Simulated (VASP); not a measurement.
# Co (P6_3/mmc) in VASP: a series of runs

The runs below take Co through single point, with revPBE.

Everything below comes from runs of VASP 6.6.1. Logs are shortened: lines on timing, memory, paths and dates and some standing lists are left out, and cuts for length are marked.

### 1 The cell of the first run

The structure is hexagonal, space group P6_3/mmc (No. 194). The conventional cell has a = 2.443 Å, b = 2.443 Å, c = 3.945 Å, α = 90.00°, β = 90.00°, γ = 120.00°. Within 3.2 Å of Co (site symmetry -6m2) lie 12 Co at 2.43 to 2.44 Å.

### 2 Single point, revPBE, collinear spin, ferromagnetic start (10.20 Å³/atom)

The input, INCAR:

```
  ALGO = Normal
  EDIFF = 1E-6
  ENCUT = 520
  GGA = RE
  ISIF = 2
  ISMEAR = -1
  ISPIN = 2
  LASPH = T
  LCHARG = F
  LMAXMIX = 4
  LORBIT = 11
  LREAL = F
  LWAVE = F
  MAGMOM = 1.714 1.714
  NBANDS = 20
  NELM = 150
  PREC = Accurate
  SIGMA = 0.05
```

The input, KPOINTS:

```
k-points
0
Gamma
  23 23 13
```

The input, POSCAR:

```
Co
1.0
    2.4433946942      0.0000000000      0.0000000000
   -1.2216973471      2.1160418766      0.0000000000
    0.0000000000      0.0000000000      3.9450159820
Co
2
Direct
    0.3333333333      0.6666666667      0.2500000000
    0.6666666667      0.3333333333      0.7500000000
```

Potentials or basis: VASP PAW PBE potentials, release 64 (Co).

Launch:

```bash
$ cat potpaw_PBE.64/Co/POTCAR > POTCAR
$ mpirun -np 1 vasp_std > vasp.out
```

OUTCAR:

```text
EDIFF = 1E-6
   ENCUT = 520
   GGA = RE
   ISIF = 2
   ISMEAR = -1
   ISPIN = 2
   LASPH = T
   LORBIT = 11
   LREAL = F
   NELM = 150
   PREC = Accurate

 ion  position               nearest neighbor table
   1  0.333  0.667  0.250-   2 2.43   2 2.43   2 2.43   2 2.43   2 2.43   2 2.43
   2  0.667  0.333  0.750-   1 2.43   1 2.43   1 2.43   1 2.43   1 2.43   1 2.43

  LATTYP: Found a hexagonal cell.
 ALAT       =     2.4433946942
 C/A-ratio  =     1.6145635379

  Lattice vectors:

 A1 = (   2.4433946942,   0.0000000000,   0.0000000000)
 A2 = (  -1.2216973471,   2.1160418766,   0.0000000000)
 A3 = (   0.0000000000,   0.0000000000,   3.9450159820)

Analysis of symmetry for initial positions (statically):
=====================================================================
 Subroutine PRICEL returns:
 Original cell was already a primitive cell.

 Routine SETGRP: Setting up the symmetry group for a
 hexagonal supercell.

 Subroutine GETGRP returns: Found 24 space group operations
 (whereof 12 operations were pure point group operations)
 out of a pool of 24 trial point group operations.

The static configuration has the point symmetry D_3d.
 The point group associated with its full space group is D_6h.

Analysis of symmetry for dynamics (positions and initial velocities):
=====================================================================
 Subroutine PRICEL returns:
 Original cell was already a primitive cell.

 Routine SETGRP: Setting up the symmetry group for a
 hexagonal supercell.

 Subroutine GETGRP returns: Found 24 space group operations
 (whereof 12 operations were pure point group operations)
 out of a pool of 24 trial point group operations.

The dynamic configuration has the point symmetry D_3d.
 The point group associated with its full space group is D_6h.

Analysis of structural, dynamic, and magnetic symmetry:
=====================================================================
 Subroutine PRICEL returns:
 Original cell was already a primitive cell.

 Routine SETGRP: Setting up the symmetry group for a
 hexagonal supercell.

 Subroutine GETGRP returns: Found 24 space group operations
 (whereof 12 operations were pure point group operations)
 out of a pool of 24 trial point group operations.

The overall configuration has the point symmetry D_3d.
 The point group associated with its full space group is D_6h.

 Subroutine INISYM returns: Found 24 space group operations
 (whereof 12 operations are pure point group operations),
 and found     1 'primitive' translations

[... 111 lines left out ...]
   IALGO  =     38    algorithm
   IMIX   =      4    mixing-type and parameters
     AMIX     =   0.40;   BMIX     =  1.00
     AMIX_MAG =   1.60;   BMIX_MAG =  1.00
  volume/ion in A,a.u.               =      10.20        68.82
  Fermi-wavevector in a.u.,A,eV,Ry     =   1.570279  2.967397 33.548915  2.465776
  Thomas-Fermi vector in A             =   2.672036
   LORBIT       =     11    0 simple, 1 ext, 2 COOP (PROOUT), +10 PAW based schemes
   GGA     = RE    functional components
   LHFCALC =     F    Hartree Fock is set to
   AEXX    =    0.0000 exact exchange contribution
   IVDW    =     0    specifies the selected vdW correction
   LEPSILON=     F    determine dielectric tensor
   LRPA    =     F    only Hartree local field effects (RPA)
 spin polarized calculation
  energy-cutoff  :      520.00
  volume of cell :       20.40
 maximum number of plane-waves:       569
   NGX =  9   NGY =  9   NGZ = 15

 number of electron      17.9999975 magnetization       3.1245373

 Free energy of the ion-electron system (eV)
  ---------------------------------------------------
  ext. energy  EPLUGINS =         0.00000000
  ---------------------------------------------------
  free energy    TOTEN  =       -13.16264135 eV

  energy without entropy =      -13.14957677  energy(sigma->0) =      -13.15610906

 E-fermi :  11.2509     XC(G=0): -13.6948

 val. band max:       11.2507537029   @ k =   0.1739   0.0435   0.0769
 cond. band min:      11.2514336296   @ k =   0.2174   0.1304   0.0769
 fundamental gap:      0.0006799266
 Fermi energy:        11.2509220647

 spin component 1

 k-point     1 :       0.0000    0.0000    0.0000
  band No.  band energies     occupation
      1       2.0053      1.00000
      2       5.8351      1.00000
      3       8.5563      1.00000
      4       8.5686      1.00000
      5       8.5686      1.00000
      6       8.9155      1.00000
[... 541 lines left out ...]
     19      37.3004      0.00000
     20      40.6428      0.00000

 [... further k-points ...]

 spin component 2

 k-point     1 :       0.0000    0.0000    0.0000
  band No.  band energies     occupation
      1       1.9701      1.00000
      2       6.7533      1.00000
      3      10.1705      1.00000
      4      10.1831      1.00000
      5      10.1831      1.00000
      6      10.5869      1.00000
[... 541 lines left out ...]
     19      37.3127      0.00000
     20      40.7520      0.00000

 [... further k-points ...]
[... 5 lines left out ...]
  --------------------------------------------------------------------------------------
  -------------------------------------------------------------------------------------
  Total        2.4021684      2.4021684      2.4635338     -0.0000000     -0.0000000      0.0000000
  in kB      188.6893485    188.6893485    193.5095702     -0.0000000     -0.0000000      0.0000000
  external PRESSURE =     190.2960891 kB  Pullay stress =       0.0000000 kB

 VOLUME and BASIS-vectors are now :
 -----------------------------------------------------------------------------
  energy-cutoff  :      520.00
  volume of cell :       20.40
      direct lattice vectors                 reciprocal lattice vectors
     2.443394694  0.000000000  0.000000000     0.409266666  0.236290220  0.000000000
    -1.221697347  2.116041877  0.000000000     0.000000000  0.472580439  0.000000000
     0.000000000  0.000000000  3.945015982     0.000000000  0.000000000  0.253484398

 POSITION                                       TOTAL-FORCE (eV/Angst)
 -----------------------------------------------------------------------------------
     -0.00000      1.41069      0.98625        -0.000000      0.000000      0.000000
      1.22170      0.70535      2.95876         0.000000      0.000000      0.000000
 -----------------------------------------------------------------------------------
    total drift:                               -0.000000     -0.000000     -0.000000

  FREE ENERGIE OF THE ION-ELECTRON SYSTEM (eV)
  ---------------------------------------------------
  free  energy   TOTEN  =       -13.1626413506 eV

  energy  without entropy=      -13.1495767725  energy(sigma->0) =      -13.15610906

 total charge

# of ion       s       p       d       tot
------------------------------------------
    1        0.517   0.579   7.307   8.403
    2        0.517   0.579   7.307   8.403
--------------------------------------------------
tot          1.034   1.158  14.614  16.806

 magnetization (x)

# of ion       s       p       d       tot
------------------------------------------
    1       -0.017  -0.060   1.649   1.572
    2       -0.017  -0.060   1.649   1.572
--------------------------------------------------
tot         -0.034  -0.120   3.298   3.145
```

stdout:

```text
POSCAR found type information on POSCAR Co
 POSCAR found :  1 types and       2 ions
 scaLAPACK will be used
 -----------------------------------------------------------------------------
|                                                                             |
|                                                                             |
|     You enforced a specific xc type in the INCAR file but a different       |
|     I HOPE YOU KNOW WHAT YOU ARE DOING!                                     |
|                                                                             |
 -----------------------------------------------------------------------------

 LDA part: xc-table for (Slater+PW92), standard interpolation
 POSCAR, INCAR and KPOINTS ok, starting setup
 FFT: planning ... GRIDC
 FFT: planning ... GRID_SOFT
 FFT: planning ... GRID
 WAVECAR not read
 entering main loop
```

It took 4.2 min on 1 thread of Intel Xeon 6975P-C (Granite Rapids), shared host; peak memory 0.32 GiB.

Results:

```
Free energy                                           : -13.1626 eV
Pressure                                              : 19.0 GPa
Net moment                                            : 3.12 μB per cell
Site moments                                          : Co +1.57 μB
Valence electrons inside the program's atomic spheres : Co 8.40
```

Levels at points of the mesh, in eV from the Fermi level:
Spin up:
```tsv
k point	band 7	band 8	band 9	band 10	band 11	band 12	band 13	band 14	band 15	band 16
(0.00, 0.00, 0.00)	-2.34	-1.96	-1.96	-0.75	-0.75	-0.06	6.97	22.48	25.72	25.72
```
Spin down:
| k point | band 4 | band 5 | band 6 | band 7 | band 8 | band 9 | band 10 | band 11 |
| --- | --- | --- | --- | --- | --- | --- | --- | --- |
| (0.00, 0.00, 0.00) | -1.07 | -1.07 | -0.66 | -0.66 | -0.21 | -0.21 | -0.16 | 1.12 |

Caveat: the cell stands under pressure; the PAW data sets were made with another functional, which shifts forces and pressure a little.

### 3 Single point, revPBE, collinear spin, ferromagnetic start (10.64 Å³/atom)

This run uses another cell than the first one, of 10.64 Å³/atom.

The input, INCAR:

```
SYSTEM = Co
PREC = Accurate
ENCUT = 520
EDIFF = 1E-6
ISMEAR = -1
SIGMA = 0.05
LREAL = .False.
LASPH = .True.
NELM = 150
ALGO = Normal
ISIF = 2
LWAVE = .False.
LCHARG = .False.
ISPIN = 2
MAGMOM = 1.714 1.714
LORBIT = 11
LMAXMIX = 4
GGA = RE
NBANDS = 20
```

The input, KPOINTS:

```
regular mesh
0
Gamma
  23 23 13
  0 0 0
```

The input, POSCAR:

```
Co
1.0
    2.4783050492      0.0000000000      0.0000000000
   -1.2391525246      2.1462751310      0.0000000000
    0.0000000000      0.0000000000      4.0013809684
Co
2
Direct
    0.3333333333      0.6666666667      0.2500000000
    0.6666666667      0.3333333333      0.7500000000
```

Potentials or basis: VASP PAW PBE potentials, release 64 (Co).

Launch:

```bash
$ cat potpaw_PBE.64/Co/POTCAR > POTCAR
$ mpirun -np 1 vasp_std > vasp.out
```

OUTCAR:

```text
SYSTEM = Co
   PREC = Accurate
   ENCUT = 520
   EDIFF = 1E-6
   ISMEAR = -1
   LREAL = .False.
   LASPH = .True.
   NELM = 150
   ISIF = 2
   ISPIN = 2
   LORBIT = 11
   GGA = RE

 ion  position               nearest neighbor table
   1  0.333  0.667  0.250-   2 2.46   2 2.46   2 2.46   2 2.46   2 2.46   2 2.46
   2  0.667  0.333  0.750-   1 2.46   1 2.46   1 2.46   1 2.46   1 2.46   1 2.46

  LATTYP: Found a hexagonal cell.
 ALAT       =     2.4783050492
 C/A-ratio  =     1.6145635380

  Lattice vectors:

 A1 = (   2.4783050492,   0.0000000000,   0.0000000000)
 A2 = (  -1.2391525246,   2.1462751310,   0.0000000000)
[... 1320 lines left out ...]

 VOLUME and BASIS-vectors are now :
 -----------------------------------------------------------------------------
  energy-cutoff  :      520.00
  volume of cell :       21.28
      direct lattice vectors                 reciprocal lattice vectors
     2.478305049  0.000000000  0.000000000     0.403501579  0.232961745  0.000000000
    -1.239152525  2.146275131  0.000000000     0.000000000  0.465923490  0.000000000
     0.000000000  0.000000000  4.001380968     0.000000000  0.000000000  0.249913719

 POSITION                                       TOTAL-FORCE (eV/Angst)
 -----------------------------------------------------------------------------------
     -0.00000      1.43085      1.00035        -0.000000      0.000000      0.000000
      1.23915      0.71543      3.00104         0.000000     -0.000000      0.000000
 -----------------------------------------------------------------------------------
    total drift:                               -0.000000     -0.000000     -0.000000

  FREE ENERGIE OF THE ION-ELECTRON SYSTEM (eV)
  ---------------------------------------------------
  free  energy   TOTEN  =       -13.2359362046 eV

  energy  without entropy=      -13.2218562292  energy(sigma->0) =      -13.22889622

 total charge

# of ion       s       p       d       tot
------------------------------------------
    1        0.498   0.539   7.276   8.313
    2        0.498   0.539   7.276   8.313
--------------------------------------------------
tot          0.996   1.078  14.551  16.625

 magnetization (x)

# of ion       s       p       d       tot
------------------------------------------
    1       -0.016  -0.059   1.681   1.605
    2       -0.016  -0.059   1.681   1.605
--------------------------------------------------
tot         -0.033  -0.119   3.362   3.210
```

OSZICAR:

```text
N       E                     dE             d eps       ncg     rms          rms(c)
DAV:   1     0.862235182282E+02    0.86224E+02   -0.78913E+03 33144   0.120E+03
DAV:   2    -0.106434918187E+02   -0.96867E+02   -0.87069E+02 31872   0.217E+02
DAV:   3    -0.151392610261E+02   -0.44958E+01   -0.43088E+01 35428   0.566E+01
DAV:   4    -0.152071015999E+02   -0.67841E-01   -0.67784E-01 38504   0.615E+00
DAV:   5    -0.152090037023E+02   -0.19021E-02   -0.19020E-02 36468   0.974E-01    0.148E+01
DAV:   6    -0.136094666925E+02    0.15995E+01   -0.68869E+00 35664   0.543E+01    0.692E+00
DAV:   7    -0.132700184797E+02    0.33945E+00   -0.10506E+00 37120   0.193E+01    0.388E+00
DAV:   8    -0.132502075486E+02    0.19811E-01   -0.17387E-02 40504   0.133E+00    0.191E+00
DAV:   9    -0.132355993036E+02    0.14608E-01   -0.29191E-03 50584   0.975E-01    0.547E-01
DAV:  10    -0.132358537498E+02   -0.25445E-03   -0.16813E-03 44572   0.585E-01    0.111E-01
DAV:  11    -0.132359370276E+02   -0.83278E-04   -0.11071E-04 42660   0.115E-01    0.282E-02
DAV:  12    -0.132359354848E+02    0.15428E-05   -0.55598E-06 36944   0.221E-02    0.154E-02
DAV:  13    -0.132359362046E+02   -0.71980E-06   -0.20712E-06 30804   0.200E-02
   1 F= -.13235936E+02 E0= -.13228896E+02  d E =-.140800E-01  mag=     3.1717
```

Run time: 4.2 min. Hardware: 1 thread of Intel Xeon 6975P-C (Granite Rapids), shared host; peak memory 0.32 GiB.

Results:

* Free energy: -13.2359 eV
* Pressure: 7.9 GPa
* Net moment: 3.17 μB per cell
* Site moments: Co +1.60 μB
* Valence electrons inside the program's atomic spheres: Co 8.31

Caveat: the cell stands under pressure; the PAW data sets were made with another functional, which shifts forces and pressure a little.
